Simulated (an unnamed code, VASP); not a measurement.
**B in VASP and in the unnamed code**

```
B
1.0
     1.70243    0.00000    0.00000
    -0.85122    1.43012    0.00000
     0.00000    0.00000    3.63542
B
1
Direct
  0.00000 0.00000 0.00000
```

Change from the starting cell: strain -0.0300 x Voigt [0, 1, 0, 0, 0, 0], atoms carried along.

Alike in both runs: task single point; functional LDA; k mesh 33 × 33 × 14; occupations gaussian, width 0.15 eV; no spin polarisation.

```csv
,VASP,unnamed code
version,VASP 6.6.1,unnamed code
potentials or method,"VASP PAW LDA potentials, release 64 (B)","scalar-relativistic, plane waves, PAW"
plane-wave cutoff (eV),520,420
valence electrons in the cell,3,3
```

|  | VASP | unnamed code | unnamed code less VASP |
| --- | --- | --- | --- |
| gap on the k mesh at the Fermi level (eV) | none | none | - |
| pressure (GPa) | 6.2 | 6.1 | -0.10 |
| traceless stress, the component that is largest in VASP (GPa) | 13.13 | 13.02 | -0.118 |

LDA's correlation is that of Perdew and Zunger in VASP and of Perdew and Wang (1992) in the unnamed code. A gap of «none» marks a metal or a gap that the smearing closes.
